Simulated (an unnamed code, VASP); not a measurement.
One calculation of SnBi2O5, two programs

```xyz
16
Lattice="8.2999 -2.8736 0.0000 8.2999 2.8736 0.0000 0.0000 0.0000 5.6339" Properties=species:S:1:pos:R:3 pbc="T T T"
Sn    8.2999   -1.7164    4.1947
Sn    8.2999    1.7164    1.3777
Bi    5.4293   -1.1731    1.6367
Bi    5.4293    1.1731    4.4536
Bi   11.1704    1.1731    4.4536
Bi   11.1704   -1.1731    1.6367
O     8.2999   -2.2157    0.5003
O     6.6247   -0.8313    3.7159
O     9.9750   -0.8313    3.7159
O     8.2999    2.2157    3.3172
O     6.6247    0.8313    0.8990
O     9.9750    0.8313    0.8990
O    12.4121    0.1702    2.8071
O    12.4121   -0.1702   -0.0099
O     4.1877    0.1702    2.8071
O     4.1877   -0.1702   -0.0099
```

Alike in both runs: functional PBE; k mesh 2 × 2 × 2; occupations gaussian, width 0.15 eV; no spin polarisation.

The unnamed code relaxed the structure, and its values are those at the end. VASP's run is a single point on that final structure, the one shown.

|  | VASP | unnamed code |
| --- | --- | --- |
| version | VASP 6.6.1 | unnamed code |
| potentials or method | VASP PAW PBE potentials, release 64 (Sn_d, Bi_d, O) | scalar-relativistic, plane waves, PAW |
| plane-wave cutoff (eV) | 520 | 420 |
| valence electrons in the cell | 148 | 148 |

|  | VASP | unnamed code | unnamed code less VASP |
| --- | --- | --- | --- |
| gap on the k mesh at the Fermi level (eV) | 1.71 | 1.73 | +0.020 |
| least direct gap on the mesh (eV) | 1.79 | 1.81 | +0.019 |
| pressure (GPa) | 0.5 | 0.3 | -0.17 |
| rms of the force components (eV/Å) | 0.022 | 0.022 | +0.0003 |

The k mesh is coarse, so the values compare programs but aren't converged. Spin-orbit coupling is off throughout.

Run times:

|  | unnamed code | VASP |
| --- | --- | --- |
| wall time | 54 s | not given |
| run on | 1 thread | 1 core |
| processor | Intel Xeon 6975P-C (Granite Rapids) | AMD EPYC 9R45 (Zen 5) |
| launch command | `dft run input.yaml --threads 1 --pin off --max-ram 2560MiB --backend cpu --events-out ev --progress --plain --runs-dir out` | `mpirun -np 1 vasp_std > vasp.out` |

Each run was timed once on a host shared with other jobs, which can slow it. The unnamed code's time covers its whole relaxation, of 10 steps. The unnamed code was a development build.
